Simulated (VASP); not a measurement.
# SiW3 (Im-3m) in VASP: relaxation of cell and atoms with r2SCAN

Aim: the relaxation of cell and atoms of SiW3 with r2SCAN.

Everything below comes from runs of VASP 6.6.1. Logs are shortened: lines on timing, memory, paths and dates and some standing lists are left out, and cuts for length are marked.

### Step 1. The cell of the first run

The structure is cubic, space group Im-3m (No. 229). Conventional cell: a = 5.212 Å, b = 5.212 Å, c = 5.212 Å, α = 90.00°, β = 90.00°, γ = 90.00°. Within 3.4 Å of Si (site symmetry m-3m) lie 6 W at 2.61 Å. Within 3.4 Å of W (site symmetry 4/mmm) lie 2 Si at 2.61 Å and 4 W at 2.61 Å.

### Step 2. Relaxation of cell and atoms, r2SCAN

The input, POSCAR:

```
SiW3
1.0
   -2.6061750000      2.6061750000      2.6061750000
    2.6061750000     -2.6061750000      2.6061750000
    2.6061750000      2.6061750000     -2.6061750000
Si W
1 3
Direct
    0.0000000000      0.0000000000      0.0000000000
    0.5000000000      0.5000000000      0.0000000000
    0.5000000000      0.0000000000      0.5000000000
    0.0000000000      0.5000000000      0.5000000000
```

The input, INCAR.step1:

```
SYSTEM = SiW3
PREC     = Accurate       ! precision mode
ENCUT    = 600            ! plane-wave cutoff, eV
ISMEAR   = 0              ! smearing method
SIGMA    = 0.1            ! smearing width, eV
LREAL    = .False.        ! projectors in reciprocal space
LASPH    = .True.         ! aspherical terms in the spheres
NELM     = 60             ! most SCF steps
GGA      = PE             ! functional
ALGO     = Normal         ! electronic algorithm
EDIFF    = 1E-4           ! SCF threshold, eV
LWAVE    = .True.         ! write WAVECAR
LCHARG   = .False.        ! write CHGCAR
```

The input, INCAR.step2:

```
SYSTEM = SiW3
PREC     = Accurate       ! precision mode
ENCUT    = 600            ! plane-wave cutoff, eV
EDIFF    = 1E-6           ! SCF threshold, eV
ISMEAR   = 0              ! smearing method
SIGMA    = 0.1            ! smearing width, eV
LREAL    = .False.        ! projectors in reciprocal space
LASPH    = .True.         ! aspherical terms in the spheres
NELM     = 60             ! most SCF steps
ALGO     = Normal         ! electronic algorithm
ISIF     = 3              ! what is computed and relaxed
LWAVE    = .False.        ! write WAVECAR
LCHARG   = .False.        ! write CHGCAR
METAGGA  = R2SCAN         ! meta-GGA
LMIXTAU  = .True.       
IBRION   = 2              ! ionic algorithm
NSW      = 100            ! ionic steps
EDIFFG   = -0.005         ! ionic threshold
ISTART   = 1
```

The input, KPOINTS:

```
Automatic mesh
0
Gamma
  12 12 12
  0 0 0
```

Potentials or basis: VASP PAW PBE potentials, release 64 (Si, W_sv).

Launch:

```
cat potpaw_PBE.64/Si/POTCAR potpaw_PBE.64/W_sv/POTCAR > POTCAR
cp INCAR.step1 INCAR
mpirun -np 1 vasp_std > vasp.out
cp INCAR.step2 INCAR
mpirun -np 1 vasp_std > vasp.out
```

OUTCAR:

```text
SYSTEM = SiW3
   PREC = Accurate
   ENCUT = 600
   EDIFF = 1E-6
   ISMEAR = 0
   LREAL = .False.
   LASPH = .True.
   NELM = 60
   ISIF = 3
   METAGGA = R2SCAN
   IBRION = 2
   NSW = 100
   EDIFFG = -0.005
   ISTART = 1

 ion  position               nearest neighbor table
   1  0.000  0.000  0.000-   2 2.61   3 2.61   4 2.61   4 2.61   3 2.61   2 2.61
   2  0.500  0.500  0.000-   1 2.61   3 2.61   4 2.61   3 2.61   4 2.61   1 2.61
   3  0.500  0.000  0.500-   1 2.61   2 2.61   4 2.61   2 2.61   1 2.61   4 2.61
   4  0.000  0.500  0.500-   1 2.61   2 2.61   3 2.61   1 2.61   2 2.61   3 2.61

  LATTYP: Found a body centered cubic cell.
 ALAT       =     5.2123500000

  Lattice vectors:

 A1 = (  -2.6061750000,   2.6061750000,   2.6061750000)
 A2 = (   2.6061750000,  -2.6061750000,   2.6061750000)
 A3 = (   2.6061750000,   2.6061750000,  -2.6061750000)

Analysis of symmetry for initial positions (statically):
=====================================================================
 Subroutine PRICEL returns:
 Original cell was already a primitive cell.

 Routine SETGRP: Setting up the symmetry group for a
 body centered cubic supercell.

 Subroutine GETGRP returns: Found 48 space group operations
 (whereof 48 operations were pure point group operations)
 out of a pool of 48 trial point group operations.

The static configuration has the point symmetry O_h .

Analysis of symmetry for dynamics (positions and initial velocities):
=====================================================================
 Subroutine PRICEL returns:
 Original cell was already a primitive cell.

 Routine SETGRP: Setting up the symmetry group for a
 body centered cubic supercell.

 Subroutine GETGRP returns: Found 48 space group operations
 (whereof 48 operations were pure point group operations)
 out of a pool of 48 trial point group operations.

The dynamic configuration has the point symmetry O_h .

 Subroutine INISYM returns: Found 48 space group operations
 (whereof 48 operations are pure point group operations),
 and found     1 'primitive' translations

----------------------------------------------------------------------------------------

                                     Primitive cell

  volume of cell :      70.8061

  direct lattice vectors                    reciprocal lattice vectors
    -2.606175000  2.606175000  2.606175000     0.000000000  0.191852044  0.191852044
     2.606175000 -2.606175000  2.606175000     0.191852044  0.000000000  0.191852044
     2.606175000  2.606175000 -2.606175000     0.191852044  0.191852044  0.000000000

  length of vectors
     4.514027513  4.514027513  4.514027513     0.271319762  0.271319762  0.271319762

  position of ions in fractional coordinates (direct lattice)
     0.000000000  0.000000000  0.000000000
     0.500000000  0.500000000  0.000000000
     0.500000000  0.000000000  0.500000000
     0.000000000  0.500000000  0.500000000

  ion indices of the primitive-cell ions
   primitive index   ion index
                 1           1
                 2           2
                 3           3
                 4           4

----------------------------------------------------------------------------------------

 KPOINTS: Automatic mesh

Automatic generation of k-mesh.
 Grid dimensions read from file:
 generate k-points for:   12   12   12

 Generating k-lattice:

  Cartesian coordinates                     Fractional coordinates (reciprocal lattice)
     0.000000000  0.015987670  0.015987670     0.083333333  0.000000000  0.000000000
     0.015987670  0.000000000  0.015987670     0.000000000  0.083333333  0.000000000
     0.015987670  0.015987670  0.000000000     0.000000000  0.000000000  0.083333333

  Length of vectors
     0.022609980  0.022609980  0.022609980

  Shift w.r.t. Gamma in fractional coordinates (k-lattice)
     0.000000000  0.000000000  0.000000000

 Subroutine IBZKPT returns following result:
 ===========================================

 Found     72 irreducible k-points:

 Following reciprocal coordinates:
            Coordinates               Weight
  0.000000  0.000000  0.000000      1.000000
  0.083333  0.000000  0.000000     12.000000
  0.166667  0.000000  0.000000     12.000000
  0.250000  0.000000  0.000000     12.000000
  0.333333  0.000000  0.000000     12.000000
  0.416667  0.000000  0.000000     12.000000
[... 16 lines left out ...]
  0.333333  0.083333  0.083333     24.000000
  0.416667  0.083333  0.083333     12.000000
 [... further k-points ...]
   k-points           NKPTS =     72   k-points in BZ     NKDIM =     72   number of bands    NBANDS=     27
   number of dos      NEDOS =    301   number of ions     NIONS =      4
   total plane-waves  NPLWV =  46656
   dimension x,y,z NGX =    36 NGY =   36 NGZ =   36
   dimension x,y,z NGXF=    72 NGYF=   72 NGZF=   72
   ions per type =               1   3
   NGX,Y,Z   is equivalent  to a cutoff of  13.26, 13.26, 13.26 a.u.
   NGXF,Y,Z  is equivalent  to a cutoff of  26.52, 26.52, 26.52 a.u.
 SYSTEM =  SiW3
   PREC   = accura    normal or accurate (medium, high low for compatibility)
   ISTART =      1    job   : 0-new  1-cont  2-samecut
   ICHARG =      0    charge: 1-file 2-atom 10-const
   ISPIN  =      1    spin polarized calculation?
   LNONCOLLINEAR =      F non collinear calculations
   LSORBIT =      F    spin-orbit coupling
   LASPH  =      T    aspherical Exc in radial PAW
   ENCUT  =  600.0 eV  44.10 Ry    6.64 a.u.   9.02  9.02  9.02*2*pi/ulx,y,z
   NELM   =     60;   NELMIN=  2; NELMDL=  0     # of ELM steps
   EDIFF  = 0.1E-05   stopping-criterion for ELM
   LREAL  =      F    real-space projection
   EDIFFG = -.5E-02   stopping-criterion for IOM
   NSW    =    100    number of steps for IOM
   IBRION =      2    ionic relax: 0-MD 1-quasi-New 2-CG
   NFREE  =      1    steps in history (QN), initial steepest desc. (CG)
   ISIF   =      3    stress and relaxation
   ISYM   =      2    0-nonsym 1-usesym 2-fastsym
   POTIM  = 0.5000    time-step for ionic-motion
   TEBEG  =    0.0;   TEEND  =   0.0 temperature during run
   PSTRESS=    0.0 pullay stress
   NELECT =      46.0000    total number of electrons
   NUPDOWN=      -1.0000    fix difference up-down
   EMIN   =  10.00;   EMAX   =-10.00  energy-range for DOS
   EFERMI =   0.00;   METHOD = LEGACY
   ISMEAR =     0;   SIGMA  =   0.10  broadening in eV -4-tet -1-fermi 0-gaus
   EFERMI_NEDOS =   21; number of points for ismear=-14 and -15
   IALGO  =     38    algorithm
   IMIX   =      4    mixing-type and parameters
     AMIX     =   0.40;   BMIX     =  1.00
     AMIX_MAG =   1.60;   BMIX_MAG =  1.00
  volume/ion in A,a.u.               =      17.70       119.46
  Fermi-wavevector in a.u.,A,eV,Ry     =   1.417873  2.679391 27.352644  2.010363
  Thomas-Fermi vector in A             =   2.539057
   LORBIT       =      0    0 simple, 1 ext, 2 COOP (PROOUT), +10 PAW based schemes
   METAGGA = R2SCAN    functional components
   LHFCALC =     F    Hartree Fock is set to
   AEXX    =    0.0000 exact exchange contribution
   IVDW    =     0    specifies the selected vdW correction
   LEPSILON=     F    determine dielectric tensor
   LRPA    =     F    only Hartree local field effects (RPA)
 conjugate gradient relaxation of ions
 non-spin polarized calculation
 Gauss-broadening in eV      SIGMA  =   0.10
  energy-cutoff  :      600.00
  volume of cell :       70.81
 maximum number of plane-waves:      2392
   NGX = 19   NGY = 19   NGZ = 19

--------------------------------------- Ionic step        1  -------------------------------------------

 number of electron      46.0000005 magnetization

 Free energy of the ion-electron system (eV)
  ---------------------------------------------------
  ext. energy  EPLUGINS =         0.00000000
  ---------------------------------------------------
  free energy    TOTEN  =      -156.93521528 eV

  energy without entropy =     -156.90783160  energy(sigma->0) =     -156.92152344

------------------------ aborting loop because EDIFF is reached ----------------------------------------

  FORCE on cell =-STRESS in cart. coord.  units (eV):
  Direction    XX          YY          ZZ          XY          YZ          ZX
  --------------------------------------------------------------------------------------
  -------------------------------------------------------------------------------------
  Total       -1.3682944     -1.3682944     -1.3682944     -0.0000000     -0.0000000      0.0000000
  in kB      -30.9613155    -30.9613155    -30.9613155     -0.0000000     -0.0000000      0.0000000
  external PRESSURE =     -30.9613155 kB  Pullay stress =       0.0000000 kB
[... 61 lines left out ...]
  energy  without entropy=     -156.8691321772  energy(sigma->0) =     -156.88199395

--------------------------------------- Ionic step        3  -------------------------------------------

 number of electron      46.0000009 magnetization

 Free energy of the ion-electron system (eV)
  ---------------------------------------------------
  ext. energy  EPLUGINS =         0.00000000
  ---------------------------------------------------
  free energy    TOTEN  =      -156.94623475 eV

  energy without entropy =     -156.91931400  energy(sigma->0) =     -156.93277438

 E-fermi :   9.1953     XC(G=0): -13.3322

 val. band max:        9.1908112831   @ k =   0.5000   0.5000   0.5000
 cond. band min:       9.2056430241   @ k =   0.2500   0.0833   0.0833
 fundamental gap:      0.0148317410
 Fermi energy:         9.1952911406

 k-point     1 :       0.0000    0.0000    0.0000
  band No.  band energies     occupation
      1     -66.7318      2.00000
      2     -66.5369      2.00000
      3     -66.5369      2.00000
      4     -30.9255      2.00000
      5     -30.9255      2.00000
      6     -30.9255      2.00000
[... 709 lines left out ...]
     26       9.6197      0.00000
     27      10.1269      0.00000

 [... further k-points ...]

------------------------ aborting loop because EDIFF is reached ----------------------------------------

  FORCE on cell =-STRESS in cart. coord.  units (eV):
  Direction    XX          YY          ZZ          XY          YZ          ZX
  --------------------------------------------------------------------------------------
  -------------------------------------------------------------------------------------
  Total       -0.0136273     -0.0136273     -0.0136273      0.0000000     -0.0000000      0.0000000
  in kB       -0.3132732     -0.3132732     -0.3132732      0.0000000     -0.0000000      0.0000000
  external PRESSURE =      -0.3132732 kB  Pullay stress =       0.0000000 kB
[... 19 lines left out ...]
  FREE ENERGIE OF THE ION-ELECTRON SYSTEM (eV)
  ---------------------------------------------------
  free  energy   TOTEN  =      -156.9462347514 eV

  energy  without entropy=     -156.9193140037  energy(sigma->0) =     -156.93277438

 reached required accuracy - stopping structural energy minimisation
```

It took 33 min on 1 thread of Oxide Virtual Turin-like, shared host; peak memory 0.29 GiB.

Results:

```yaml
Free_energy: -156.9462 eV
Relaxed_volume: 17.42 Å³/atom
Relaxed_cell: a = 4.490 Å, b = 4.490 Å, c = 4.490 Å, α = 109.47°, β = 109.47°, γ = 109.47°
Space_group_after_relaxing_to_0.1_Å: Im-3m (No. 229)
Energy_gained_by_relaxing: 2.8 meV/atom
Ionic_steps: 3
Pressure_after_relaxing: 0.0 GPa
Band_gap_on_the_k_mesh: zero (bands 23 and 24 overlap by 1.73 eV)
```

The path:
| step | energy change (eV) | largest force (eV/Å) | pressure (GPa) | volume (Å³) |
| --- | --- | --- | --- | --- |
| 1 | 0.0000 | 0.0000 | -3.10 | 70.81 |
| 2 | 0.0404 | 0.0000 | 7.31 | 67.36 |
| 3 | -0.0110 | 0.0000 | -0.03 | 69.69 |

Final structure:
```yaml
crystal:
  lattice:
    - [-2.59246, 2.59246, 2.59246]
    - [2.59246, -2.59246, 2.59246]
    - [2.59246, 2.59246, -2.59246]
  atoms:
    - { symbol: Si, position: [0.00000, 0.00000, 0.00000] }
    - { symbol: W, position: [0.50000, 0.50000, 0.00000] }
    - { symbol: W, position: [0.50000, 0.00000, 0.50000] }
    - { symbol: W, position: [0.00000, 0.50000, 0.50000] }
```

Levels at points of the mesh, in eV from the Fermi level:
| k point | band 21 | band 22 | band 23 | band 24 | band 25 | band 26 |
| --- | --- | --- | --- | --- | --- | --- |
| (0.00, 0.00, 0.00) | -0.47 | -0.47 | 0.46 | 0.46 | 2.17 | 2.17 |
| (0.50, 0.00, 0.00) | -1.21 | -0.58 | -0.55 | -0.40 | -0.13 | 0.87 |
| (0.50, 0.50, 0.50) | -3.00 | -3.00 | 0.00 | 0.00 | 1.34 | 1.34 |

Caveat: the PAW data sets were made with another functional, which shifts forces and pressure a little; spin-orbit coupling is left out, which moves the levels of the heavy elements.
